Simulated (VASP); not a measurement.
**MnS: single point with LDA**

MnS:

```
Mn S
1.0
     0.00000    2.60450    2.60450
     2.60450    0.00000    2.60450
     2.60450    2.60450    0.00000
Mn S
1 1
Direct
  0.00000 0.00000 0.00000
  0.50000 0.50000 0.50000
```

```yaml
Program: VASP 6.6.1
Task: single point
Functional: LDA
Potentials_or_basis: VASP PAW LDA potentials, release 64 (Mn_sv, S)
Cutoff: 680 eV
k_mesh: 9 × 9 × 9
Occupations: fermi-dirac, width 0.05 eV
Spin: collinear spin, ferromagnetic start
Starting_moments: "[4.0, 0.0] μB"
```

```
Pressure                                              : -12.8 GPa
Net moment                                            : 4.49 μB per cell
Site moments                                          : Mn +3.87; S +0.09 μB
Valence electrons inside the program's atomic spheres : Mn 12.80; S 3.69
```

Levels at points of the mesh, in eV from the Fermi level:
Spin up:
| k point | band 10 | band 11 | band 12 | band 13 | band 14 | band 15 | band 16 | band 17 |
| --- | --- | --- | --- | --- | --- | --- | --- | --- |
| (0.00, 0.00, 0.00) | -2.98 | -1.84 | -1.84 | -1.84 | 1.72 | 8.67 | 8.67 | 8.67 |
Spin down:
| k point | band 6 | band 7 | band 8 | band 9 | band 10 | band 11 |
| --- | --- | --- | --- | --- | --- | --- |
| (0.00, 0.00, 0.00) | -1.59 | -1.59 | -1.59 | 0.04 | 0.04 | 0.04 |

Wall time 27 s on 1 thread of Intel(R) Xeon(R) 6975P-C (Granite Rapids), on a shared host, peak memory 0.19 GiB.

Caveat: the cell stands under tension; a cell with one magnetic atom can't hold antiferromagnetic order, which such compounds often take; semilocal functionals often make such compounds metallic where correlation or magnetic order opens a gap, which also shifts bond lengths. With open d or f shells a metallic result of LDA can be an artefact of self-interaction; +U or a hybrid may open a gap.
